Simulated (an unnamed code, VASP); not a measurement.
# Two plane-wave programs on Hf

```
Hf
1.0
     3.11840    0.00000    0.00000
    -1.55920    2.70061    0.00000
     0.00000    0.00000    4.94755
Hf
2
Direct
  0.33333 0.66667 0.25000
  0.66667 0.33333 0.75000
```

Alike in both runs: task single point; functional LDA; k mesh 12 × 12 × 7; occupations methfessel-paxton of order 1, width 0.2 eV; no spin polarisation.

|  | VASP | unnamed code |
| --- | --- | --- |
| version | VASP 6.6.1 | unnamed code |
| potentials or method | VASP PAW LDA potentials, release 64 (Hf_pv), cutoff 520 eV | plane waves (420 eV) with PAW, scalar-relativistic |
| valence electrons in the cell | 20 | 52 |

VASP gave:

| Quantity | Value |
| --- | --- |
| pressure (GPa) | 0.1 |
| traceless stress, the component that is largest in VASP (GPa) | -0.19 |

Q: Estimate the unnamed code's values.

A: Pressure (GPa): 0.0; traceless stress, the component that is largest in VASP (GPa): -0.15.

LDA's correlation is that of Perdew and Zunger in VASP and of Perdew and Wang (1992) in the unnamed code. VASP's potentials hold 20 valence electrons a cell and the unnamed code's 52, so a difference there can come from the potentials and not from the codes.

Spin-orbit coupling is off throughout.

Run times:

|  | VASP | unnamed code |
| --- | --- | --- |
| wall time | not given | 1.8 s |
| run on | 1 core | 2 threads |
| processor | Intel Xeon 6975P-C (Granite Rapids) | Arm Neoverse V2 |
| launch command | `mpirun -np 1 vasp_std > vasp.out` | `dft run input.yaml --threads 2 --pin off --max-ram 5120MiB --backend cpu --events-out ev --progress --plain --runs-dir out` |

Each time is that of a single run on a shared host, so it is rough. A time includes anything else that the run computed. The unnamed code was a development build. These times show the scale of the cost.
